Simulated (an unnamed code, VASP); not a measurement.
**Ge: VASP beside the unnamed code**

The input INCAR:

```
SYSTEM = Ge
PREC = Accurate
ENCUT = 520
EDIFF = 1E-6
ISMEAR = 0
SIGMA = 0.15
LREAL = .False.
LASPH = .True.
NELM = 100
ALGO = Normal
ISIF = 2
LWAVE = .False.
LCHARG = .False.
GGA = PS
NBANDS = 13
```

File KPOINTS:

```
regular mesh
0
Gamma
  28 28 26
  0 0 0
```

File POSCAR:

```
Ge
1.0
    1.3603016240     -2.4788570173      0.0000000000
    1.3603016240      2.4788570173      0.0000000000
    0.0000000000      0.0000000000      2.7301004696
Ge
1
Direct
    0.5000000000      0.5000000000      0.0000000000
```

Input for the unnamed code:

```yaml
crystal:
  lattice:
    - [1.360301624, -2.4788570173, 0.0]
    - [1.360301624, 2.4788570173, 0.0]
    - [0.0, 0.0, 2.7301004696]
  atoms:
    - { symbol: Ge, position: [0.5, 0.5, 0.0] }
basis:
  ecutwfc: 420
kpoints:
  mp_grid: { grid: [28, 28, 26] }
hamiltonian:
  xc: pbesol
scf:
  occupations: { method: gaussian, width: 0.15 }
output:
  forces: true
  stress: true
  eigenvalues: true
  write_density: true
  write_potential: true
  elf: true
  volumetric_format: npy
```

Alike in both runs: task single point; functional PBEsol; k mesh 28 × 28 × 26; occupations gaussian, width 0.15 eV; no spin polarisation.

|  | VASP | unnamed code |
| --- | --- | --- |
| version | VASP 6.6.1 | unnamed code |
| potentials or method | VASP PAW PBE potentials, release 64 (Ge_d) | scalar-relativistic, plane waves, PAW |
| plane-wave cutoff (eV) | 520 | 420 |
| valence electrons in the cell | 14 | 14 |

```csv
,VASP,unnamed code,unnamed code less VASP
gap on the k mesh at the Fermi level (eV),none,none,-
pressure (GPa),0.4,0.4,+0.06
"traceless stress, the component that is largest in VASP (GPa)",-5.63,-5.61,+0.021
```

VASP's potentials were made for PBE, not for PBEsol. A gap of «none» marks a metal or a gap that the smearing closes.

Time and hardware:

- unnamed code: 38 s of wall time on 1 thread of an Arm Neoverse V2, started by `dft run input.yaml --threads 1 --pin off --max-ram 2560MiB --backend cpu --events-out ev --progress --plain --runs-dir out`.

Each run was timed once on a host shared with other jobs, which can slow it. A run may also have computed things that aren't shown. The unnamed code was a development build. These times show the scale of the cost.
